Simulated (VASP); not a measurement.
# Cu (Cmcm) in VASP: further runs

The runs below take Cu through relaxation of cell and atoms, single point, with revPBE+D3(BJ), PBE0, HF.

Everything below comes from runs of VASP 6.6.1. Logs are shortened: lines on timing, memory, paths and dates and some standing lists are left out, and cuts for length are marked.

## 1. The cell of the first run

It takes space group Cmcm (No. 63, orthorhombic). Conventional cell: a = 2.437 Å, b = 7.953 Å, c = 2.475 Å, α = 90.00°, β = 90.00°, γ = 90.00°. Within 3.2 Å of Cu (site symmetry m2m) lie 10 Cu at 2.44 to 2.54 Å.

## 2. Relaxation of cell and atoms, revPBE+D3(BJ)

Contents of INCAR:

```
PREC = Accurate
ENCUT = 600
EDIFF = 1E-6
ISMEAR = -1
SIGMA = 0.05
LREAL = F
LASPH = T
NELM = 60
ALGO = Fast
ISIF = 3
LWAVE = F
LCHARG = F
GGA = RE
IVDW = 12
IBRION = 2
NSW = 60
EDIFFG = -0.01
```

Contents of KPOINTS:

```
Automatic mesh
0
Gamma
  11 11 11
```

Contents of POSCAR:

```
Cu
1.0
    1.2184636900     -3.9763780104      0.0000000000
    1.2184636900      3.9763780104      0.0000000000
    0.0000000000      0.0000000000      2.4754955235
Cu
2
Direct
    0.8661333500      0.1338666500      0.7500000000
    0.1338666500      0.8661333500      0.2500000000
```

Potentials or basis: VASP PAW PBE potentials, release 64 (Cu).

The run is started by

```bash
cat potpaw_PBE.64/Cu/POTCAR > POTCAR
mpirun -np 1 vasp_std > vasp.out
```

OUTCAR:

```text
PREC = Accurate
   ENCUT = 600
   EDIFF = 1E-6
   ISMEAR = -1
   LREAL = F
   LASPH = T
   NELM = 60
   ISIF = 3
   GGA = RE
   IVDW = 12
   IBRION = 2
   NSW = 60
   EDIFFG = -0.01
 IVDW          = 12

 ion  position               nearest neighbor table
   1  0.866  0.134  0.750-   2 2.46   2 2.46   2 2.54   2 2.54   2 2.54   2 2.54
   2  0.134  0.866  0.250-   1 2.46   1 2.46   1 2.54   1 2.54   1 2.54   1 2.54

  LATTYP: Found a base centered orthorhombic cell.
 ALAT       =     2.4369273800
 B/A-ratio  =     3.2634357864
 C/A-ratio  =     1.0158265461

  Lattice vectors:

 A1 = (   1.2184636900,  -3.9763780104,   0.0000000000)
 A2 = (   1.2184636900,   3.9763780104,   0.0000000000)
 A3 = (   0.0000000000,   0.0000000000,   2.4754955235)

Analysis of symmetry for initial positions (statically):
=====================================================================
 Subroutine PRICEL returns:
 Original cell was already a primitive cell.

 Routine SETGRP: Setting up the symmetry group for a
 base centered orthorhombic supercell.

 Subroutine GETGRP returns: Found  8 space group operations
 (whereof  4 operations were pure point group operations)
 out of a pool of  8 trial point group operations.

The static configuration has the point symmetry C_2h.
 The point group associated with its full space group is D_2h.

Analysis of symmetry for dynamics (positions and initial velocities):
=====================================================================
 Subroutine PRICEL returns:
 Original cell was already a primitive cell.

 Routine SETGRP: Setting up the symmetry group for a
 base centered orthorhombic supercell.

 Subroutine GETGRP returns: Found  8 space group operations
 (whereof  4 operations were pure point group operations)
 out of a pool of  8 trial point group operations.

The dynamic configuration has the point symmetry C_2h.
 The point group associated with its full space group is D_2h.

 Subroutine INISYM returns: Found  8 space group operations
 (whereof  4 operations are pure point group operations),
 and found     1 'primitive' translations

----------------------------------------------------------------------------------------

                                     Primitive cell

  volume of cell :      23.9879

  direct lattice vectors                    reciprocal lattice vectors
     1.218463690 -3.976378010  0.000000000     0.410352811 -0.125742572  0.000000000
     1.218463690  3.976378010  0.000000000     0.410352811  0.125742572  0.000000000
     0.000000000  0.000000000  2.475495523     0.000000000  0.000000000  0.403959527

  length of vectors
     4.158874348  4.158874348  2.475495523     0.429186001  0.429186001  0.403959527

  position of ions in fractional coordinates (direct lattice)
     0.866133350  0.133866650  0.750000000
     0.133866650  0.866133350  0.250000000

  ion indices of the primitive-cell ions
   primitive index   ion index
                 1           1
                 2           2

----------------------------------------------------------------------------------------

 KPOINTS: Automatic mesh

Automatic generation of k-mesh.
 Grid dimensions read from file:
 generate k-points for:   11   11   11

 Generating k-lattice:

  Cartesian coordinates                     Fractional coordinates (reciprocal lattice)
     0.037304801 -0.011431143  0.000000000     0.090909091  0.000000000  0.000000000
     0.037304801  0.011431143  0.000000000     0.000000000  0.090909091  0.000000000
     0.000000000  0.000000000  0.036723593     0.000000000  0.000000000  0.090909091

  Length of vectors
     0.039016909  0.039016909  0.036723593

  Shift w.r.t. Gamma in fractional coordinates (k-lattice)
     0.000000000  0.000000000  0.000000000

 Subroutine IBZKPT returns following result:
 ===========================================

 Found    216 irreducible k-points:

 Following reciprocal coordinates:
            Coordinates               Weight
  0.000000  0.000000  0.000000      1.000000
  0.090909 -0.000000  0.000000      4.000000
  0.181818  0.000000  0.000000      4.000000
  0.272727  0.000000  0.000000      4.000000
  0.363636 -0.000000  0.000000      4.000000
  0.454545 -0.000000  0.000000      4.000000
[... 16 lines left out ...]
 -0.272727  0.181818  0.000000      4.000000
 -0.181818  0.181818  0.000000      2.000000
 [... further k-points ...]
   k-points           NKPTS =    216   k-points in BZ     NKDIM =    216   number of bands    NBANDS=     15
   number of dos      NEDOS =    301   number of ions     NIONS =      2
   total plane-waves  NPLWV =  25920
   dimension x,y,z NGX =    36 NGY =   36 NGZ =   20
   dimension x,y,z NGXF=    72 NGYF=   72 NGZF=   40
   ions per type =               2
   NGX,Y,Z   is equivalent  to a cutoff of  14.39, 14.39, 13.43 a.u.
   NGXF,Y,Z  is equivalent  to a cutoff of  28.78, 28.78, 26.86 a.u.
 SYSTEM =  unknown system
[... 26 lines left out ...]
   IALGO  =     68    algorithm
   IMIX   =      4    mixing-type and parameters
     AMIX     =   0.40;   BMIX     =  1.00
     AMIX_MAG =   1.60;   BMIX_MAG =  1.00
  volume/ion in A,a.u.               =      11.99        80.94
  Fermi-wavevector in a.u.,A,eV,Ry     =   1.590566  3.005733 34.421366  2.529899
  Thomas-Fermi vector in A             =   2.689241
   LORBIT       =      0    0 simple, 1 ext, 2 COOP (PROOUT), +10 PAW based schemes
   GGA     = RE    functional components
   LHFCALC =     F    Hartree Fock is set to
   AEXX    =    0.0000 exact exchange contribution
   IVDW    =    12    specifies the selected vdW correction
   LEPSILON=     F    determine dielectric tensor
   LRPA    =     F    only Hartree local field effects (RPA)
 conjugate gradient relaxation of ions
 non-spin polarized calculation
 RMM-DIIS sequential band-by-band and
  energy-cutoff  :      600.00
  volume of cell :       23.99
 maximum number of plane-waves:       813
 NGX is ok and might be reduce to    36

--------------------------------------- Ionic step        1  -------------------------------------------

 number of electron      22.0000013 magnetization

 Free energy of the ion-electron system (eV)
  ---------------------------------------------------
  ext. energy  EPLUGINS =         0.00000000
  ---------------------------------------------------
  free energy    TOTEN  =        -6.37953894 eV

  energy without entropy =       -6.37534254  energy(sigma->0) =       -6.37744074

------------------------ aborting loop because EDIFF is reached ----------------------------------------

 Edisp (eV)   -2.21712

 E8    (eV) :    -1.5423

  FORCE on cell =-STRESS in cart. coord.  units (eV):
  Direction    XX          YY          ZZ          XY          YZ          ZX
  --------------------------------------------------------------------------------------
  -------------------------------------------------------------------------------------
  Total      -0.66370    -0.75922    -0.58721     0.00000     0.00000     0.00000
  in kB     -44.32920   -50.70882   -39.22021     0.00000     0.00000     0.00000
  external pressure =      -44.75 kB  Pullay stress =        0.00 kB
[... 97 lines left out ...]
  FREE ENERGIE OF THE ION-ELECTRON SYSTEM (eV)
  ---------------------------------------------------
  free  energy   TOTEN  =        -8.6085185203 eV

  energy  without entropy=       -8.6046271103  energy(sigma->0) =       -8.60657282

[... ionic steps 4 to 12 ...]

--------------------------------------- Ionic step       13  -------------------------------------------

 number of electron      22.0000015 magnetization

------------------------ aborting loop because EDIFF is reached ----------------------------------------

 Edisp (eV)   -2.28879

 E8    (eV) :    -1.5924
[... 69 lines left out ...]
  energy  without entropy=       -8.6049866933  energy(sigma->0) =       -8.60692703

--------------------------------------- Ionic step       15  -------------------------------------------

 number of electron      22.0000015 magnetization

 Free energy of the ion-electron system (eV)
  ---------------------------------------------------
  ext. energy  EPLUGINS =         0.00000000
  ---------------------------------------------------
  free energy    TOTEN  =        -6.31881930 eV

  energy without entropy =       -6.31493578  energy(sigma->0) =       -6.31687754

 E-fermi :   7.9210     XC(G=0): -12.6844

 val. band max:        7.9001984328   @ k =   0.4545   0.1818   0.0000
 cond. band min:       7.9653125158   @ k =  -0.4545   0.3636   0.4545
 fundamental gap:      0.0651140830
 Fermi energy:         7.9209703585

 k-point     1 :       0.0000    0.0000    0.0000
  band No.  band energies     occupation
      1      -1.5689      2.00000
      2       2.7692      2.00000
      3       3.5664      2.00000
      4       4.0418      2.00000
      5       4.7599      2.00000
      6       5.0839      2.00000
      7       5.5247      2.00000
      8       5.8142      2.00000
      9       6.0304      2.00000
     10       6.1632      2.00000
     11       6.4405      2.00000
     12       7.8001      1.83635
     13      12.9565      0.00000
     14      22.7897      0.00000
     15      26.8465      0.00000
[... 397 lines left out ...]
 k-point    24 :      -0.1818    0.1818    0.0000
  band No.  band energies     occupation
      1      -1.2324      2.00000
      2       2.6688      2.00000
      3       3.4856      2.00000
      4       4.0994      2.00000
      5       4.8747      2.00000
      6       4.9564      2.00000
      7       5.3260      2.00000
      8       5.9902      2.00000
      9       6.0413      2.00000
     10       6.2042      2.00000
     11       6.2833      2.00000
     12       6.4701      2.00000
     13      15.1044      0.00000
     14      23.2743      0.00000
     15      25.2820      0.00000

 [... further k-points ...]

------------------------ aborting loop because EDIFF is reached ----------------------------------------

 Edisp (eV)   -2.29004

 E8    (eV) :    -1.5932

  FORCE on cell =-STRESS in cart. coord.  units (eV):
  Direction    XX          YY          ZZ          XY          YZ          ZX
  --------------------------------------------------------------------------------------
  -------------------------------------------------------------------------------------
  Total      -0.00517    -0.01151    -0.01924     0.00000     0.00000     0.00000
  in kB      -0.35656    -0.79333    -1.32615     0.00000     0.00000     0.00000
  external pressure =       -0.83 kB  Pullay stress =        0.00 kB
[... 17 lines left out ...]
  FREE ENERGIE OF THE ION-ELECTRON SYSTEM (eV)
  ---------------------------------------------------
  free  energy   TOTEN  =        -8.6088603677 eV

  energy  without entropy=       -8.6049768423  energy(sigma->0) =       -8.60691861

 reached required accuracy - stopping structural energy minimisation
```

It took 11 min on 1 thread of AMD EPYC 9R45 (Zen 5), shared host; peak memory 0.22 GiB.

Results:

```
Free energy                           : -8.6089 eV
Relaxed volume                        : 11.62 Å³/atom
Relaxed cell                          : a = 4.108 Å, b = 4.108 Å, c = 2.459 Å, α = 90.00°, β = 90.00°, γ = 145.91°
Space group after relaxing (to 0.1 Å) : Cmcm (No. 63)
Energy gained by relaxing             : 6.1 meV/atom
Ionic steps                           : 15
Pressure after relaxing               : -0.1 GPa
Band gap on the k mesh                : zero (bands 11 and 12 overlap by 5.57 eV)
Dispersion energy per atom            : -1.145 eV
```

The path:
```csv
step,energy change (eV),largest force (eV/Å),pressure (GPa),volume (Å³)
1,0.0000,0.0733,-4.48,23.99
2,-0.0088,0.0604,2.96,22.84
3,-0.0119,0.0698,-0.51,23.21
4,-0.0117,0.0622,0.48,23.14
5,-0.0118,0.0687,0.20,23.17
6,-0.0118,0.0703,0.42,23.18
7,-0.0121,0.0014,-0.43,23.28
8,-0.0122,0.0183,0.04,23.26
9,-0.0122,0.0097,-0.14,23.27
10,-0.0122,0.0092,-0.27,23.27
11,-0.0122,0.0109,-0.14,23.23
12,-0.0122,0.0092,0.16,23.23
13,-0.0122,0.0035,-0.25,23.26
14,-0.0122,0.0077,0.09,23.24
15,-0.0122,0.0006,-0.08,23.25
```

Final structure:
```
Cu
1.0
     1.20398   -3.92712    0.00000
     1.20398    3.92712    0.00000
     0.00000    0.00000    2.45856
Cu
2
Direct
  0.86690 0.13310 0.75000
  0.13310 0.86690 0.25000
```

Caveat: the dispersion term is far too large for a dense solid, which distorts pressure and volume; the PAW data sets were made with another functional, which shifts forces and pressure a little.

## 3. Single point, PBE0

This run uses another cell than the first one, of 12.71 Å³/atom.

Contents of POSCAR:

```
Cu
1.0
    1.2423612020     -4.0543660062      0.0000000000
    1.2423612020      4.0543660062      0.0000000000
    0.0000000000      0.0000000000      2.5240469776
Cu
2
Direct
    0.8661333500      0.1338666500      0.7500000000
    0.1338666500      0.8661333500      0.2500000000
```

Contents of INCAR.step1:

```
ALGO     = Normal         # electronic algorithm
EDIFF    = 1E-5           # SCF threshold, eV
ENCUT    = 520            # plane-wave cutoff, eV
GGA      = PE             # functional
ISIF     = 2              # what is computed and relaxed
ISMEAR   = -1             # smearing method
KPAR     = 2            
LASPH    = T              # aspherical terms in the spheres
LCHARG   = F              # write CHGCAR
LREAL    = F              # projectors in reciprocal space
LWAVE    = T              # write WAVECAR
NBANDS   = 18             # bands
NELM     = 60             # most SCF steps
PREC     = Accurate       # precision mode
SIGMA    = 0.05           # smearing width, eV
```

Contents of INCAR.step2:

```
AEXX     = 0.25           # exact-exchange fraction
ALGO     = Normal         # electronic algorithm
EDIFF    = 1E-6           # SCF threshold, eV
ENCUT    = 520            # plane-wave cutoff, eV
GGA      = PE             # functional
ISIF     = 2              # what is computed and relaxed
ISMEAR   = -1             # smearing method
ISTART   = 1            
KPAR     = 2            
LASPH    = T              # aspherical terms in the spheres
LCHARG   = F              # write CHGCAR
LHFCALC  = T              # exact exchange
LREAL    = F              # projectors in reciprocal space
LWAVE    = F              # write WAVECAR
NBANDS   = 18             # bands
NELM     = 60             # most SCF steps
PREC     = Accurate       # precision mode
PRECFOCK = Normal       
SIGMA    = 0.05           # smearing width, eV
```

Contents of KPOINTS:

```
k-points
0
Gamma
  6 6 6
```

Potentials or basis: VASP PAW PBE potentials, release 64 (Cu).

The run is started by

```bash
cat potpaw_PBE.64/Cu/POTCAR > POTCAR
cp INCAR.step1 INCAR
mpirun -np 2 vasp_std > vasp.out
cp INCAR.step2 INCAR
mpirun -np 2 vasp_std > vasp.out
```

Run time: 2.3 h. Hardware: 2 MPI ranks of Intel Xeon Platinum 8375C at 2.90GHz (Ice Lake), shared host; peak memory 0.18 GiB.

Results (log left out):

| Item | Value |
| --- | --- |
| Free energy | -7.4183 eV |
| Pressure | -1.5 GPa |
| Largest force | 0.005 eV/Å |
| Band gap on the k mesh | zero (bands 11 and 12 overlap by 8.02 eV) |

Forces in eV/Å, atoms in the order of the input:
```
Cu   0.000  0.005  0.000
Cu   0.000 -0.005  0.000
```

Stress tensor (GPa, compression positive):
```
-4.20  0.00  0.00
 0.00  0.27  0.00
 0.00  0.00 -0.48
```

Levels at points of the mesh, in eV from the Fermi level:
| k point | band 7 | band 8 | band 9 | band 10 | band 11 | band 12 | band 13 | band 14 | band 15 | band 16 |
| --- | --- | --- | --- | --- | --- | --- | --- | --- | --- | --- |
| (0.00, 0.00, 0.00) | -4.17 | -3.79 | -3.71 | -3.56 | -3.09 | 0.40 | 5.52 | 15.84 | 19.49 | 20.31 |
| (0.50, 0.00, 0.00) | -4.18 | -4.03 | -3.89 | -3.36 | -1.25 | 1.64 | 3.30 | 7.72 | 13.97 | 16.71 |
| (0.50, 0.50, 0.00) | -4.21 | -4.02 | -4.00 | -3.80 | -3.47 | -3.34 | 14.68 | 16.34 | 16.66 | 18.72 |
| (0.00, 0.00, 0.50) | -4.55 | -4.55 | -3.53 | -3.53 | -0.75 | -0.75 | 9.16 | 9.16 | 10.43 | 10.43 |
| (0.50, 0.00, 0.50) | -3.52 | -3.52 | -2.88 | -2.88 | 4.59 | 4.59 | 8.44 | 8.44 | 10.66 | 10.66 |
| (0.50, 0.50, 0.50) | -3.79 | -3.79 | -3.22 | -3.22 | -1.23 | -1.23 | 4.35 | 4.35 | 18.96 | 18.96 |

Caveat: the k points lie up to 0.44 Å⁻¹ apart, too coarse for converged energies and pressures of a metal; the PAW data sets were made with another functional, which shifts forces and pressure a little.

## 4. Single point, HF

Contents of POSCAR:

```
Cu
1.0
    1.2184636900     -3.9763780104      0.0000000000
    1.2184636900      3.9763780104      0.0000000000
    0.0000000000      0.0000000000      2.4754955235
Cu
2
Direct
    0.8661333500      0.1338666500      0.7500000000
    0.1338666500      0.8661333500      0.2500000000
```

Contents of INCAR.step1:

```
SYSTEM = Cu
PREC = Accurate ; ENCUT = 520
EDIFF = 1E-5 ; ISMEAR = -1
SIGMA = 0.05 ; LREAL = .FALSE.
LASPH = .TRUE. ; NELM = 80
ALGO = Normal ; ISIF = 2
LWAVE = .TRUE. ; LCHARG = .FALSE.
NBANDS = 18 ; GGA = PE
KPAR = 2
```

Contents of INCAR.step2:

```
SYSTEM = Cu
PREC = Accurate ; ENCUT = 520
EDIFF = 1E-6 ; ISMEAR = -1
SIGMA = 0.05 ; LREAL = .FALSE.
LASPH = .TRUE. ; NELM = 80
ALGO = Normal ; ISIF = 2
LWAVE = .FALSE. ; LCHARG = .FALSE.
GGA = PE ; LHFCALC = .TRUE.
AEXX = 1.0 ; ALDAC = 0.0
AGGAC = 0.0 ; PRECFOCK = Normal
NBANDS = 18 ; ISTART = 1
KPAR = 2
```

Contents of KPOINTS:

```
regular mesh
0
G
  6 6 6
  0 0 0
```

The run is started by

```bash
cat potpaw_PBE.64/Cu/POTCAR > POTCAR
cp INCAR.step1 INCAR
mpirun -np 2 vasp_std > vasp.out
cp INCAR.step2 INCAR
mpirun -np 2 vasp_std > vasp.out
```

Wall time 64 min (2 MPI ranks of Intel Xeon Platinum 8488C (Sapphire Rapids), shared host); peak memory 0.17 GiB.

It converged, with:

```yaml
Free_energy: -7.0159 eV
Pressure: 27.3 GPa
Largest_force: 0.262 eV/Å
Band_gap_on_the_k_mesh: zero (bands 11 and 12 overlap by 17.65 eV)
```

Forces on the atoms (eV/Å):
```
Cu   0.000 -0.262  0.000
Cu   0.000  0.262  0.000
```

Stress tensor (GPa, compression positive):
```
21.35  0.00  0.00
 0.00 30.21  0.00
 0.00  0.00 30.20
```

Levels at points of the mesh, in eV from the Fermi level:
```tsv
k point	band 9	band 10	band 11	band 12	band 13	band 14
(0.00, 0.00, 0.00)	-10.58	-10.37	-9.59	1.49	8.57	20.79
(0.50, 0.00, 0.00)	-10.04	-9.99	-3.24	3.11	5.95	11.37
(0.50, 0.50, 0.00)	-10.26	-10.21	-10.15	-10.05	19.49	21.40
(0.00, 0.00, 0.50)	-10.30	-10.30	-2.76	-2.76	12.97	12.97
(0.50, 0.00, 0.50)	-9.19	-9.19	7.57	7.57	12.22	12.22
(0.50, 0.50, 0.50)	-9.78	-9.78	-2.63	-2.63	7.11	7.11
```

Caveat: the k points lie up to 0.45 Å⁻¹ apart, too coarse for converged energies and pressures of a metal; the PAW data sets were made with another functional, which shifts forces and pressure a little.

## 5. Overview

```tsv
task	level	cell	k mesh	cutoff (eV)	grid for exact exchange (PRECFOCK)	share of exact exchange	gap on the mesh (eV)	pressure (GPa)	largest force (eV/Å)
relaxation of cell and atoms	revPBE+D3(BJ)	relaxed from a = 4.159, b = 4.159, c = 2.475 Å, angles 90.0, 90.0, 145.9°, 2 atoms	11 × 11 × 11	600	-	-	none	-0.1	-
single point	PBE0	a = 4.240, b = 4.240, c = 2.524 Å, angles 90.0, 90.0, 145.9°, 2 atoms	6 × 6 × 6	520	Normal	0.25	none	-1.5	0.01
single point	HF	a = 4.159, b = 4.159, c = 2.475 Å, angles 90.0, 90.0, 145.9°, 2 atoms	6 × 6 × 6	520	Normal	1	none	27.3	0.26
```

Alike in all rows: potentials or basis VASP PAW PBE potentials, release 64 (Cu); no spin polarisation; smearing fermi-dirac 0.05 eV.

Caveats: some runs use coarse meshes; the PAW data sets were made with another functional, which shifts forces and pressure a little; the dispersion term is far too large for a dense solid, which distorts pressure and volume (at least some runs).

Absolute energies hang on the potentials; compare differences alone.

The gap in the log of VASP goes by the Fermi energy; the results here count the filled bands.